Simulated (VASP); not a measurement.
Input of a VASP 6.6.1 run:

Contents of INCAR:

```
PREC     = Accurate       # precision mode
ENCUT    = 500            # plane-wave cutoff, eV
EDIFF    = 1E-6           # SCF threshold, eV
ISMEAR   = 0              # smearing method
SIGMA    = 0.01           # smearing width, eV
LREAL    = False          # projectors in reciprocal space
LASPH    = True           # aspherical terms in the spheres
NELM     = 120            # most SCF steps
ALGO     = Normal         # electronic algorithm
ISIF     = 2              # what is computed and relaxed
LWAVE    = False          # write WAVECAR
LCHARG   = True           # write CHGCAR
GGA      = PE             # functional
LELF     = True           # ELF
LVHAR    = True         
NBANDS   = 16             # bands
GGA_COMPAT= False
```

The input KPOINTS:

```
Automatic mesh
0
Gamma
  8 8 8
```

Contents of POSCAR:

```
ZnSe
1.0
    0.0000000000      2.8658805341      2.8658805341
    2.8658805341      0.0000000000      2.8658805341
    2.8658805341      2.8658805341      0.0000000000
Zn Se
1 1
Direct
    0.0000000000      0.0000000000      0.0000000000
    0.2500000000      0.2500000000      0.2500000000
```

Potentials or basis: VASP PAW PBE potentials, release 64 (Zn, Se).

Command:

```console
$ cat potpaw_PBE.64/Zn/POTCAR potpaw_PBE.64/Se/POTCAR > POTCAR
$ mpirun -np 1 vasp_std > vasp.out
```

(1) Estimate the band gap on the k mesh.

(2) Predict the pressure.

Answers

(1) 1.16 eV.

(2) 0.2 GPa.

The PBE single point behind this (2 atoms in its input) took 18 s on one MPI rank of Intel Xeon (Emerald Rapids). The host was shared with other jobs.
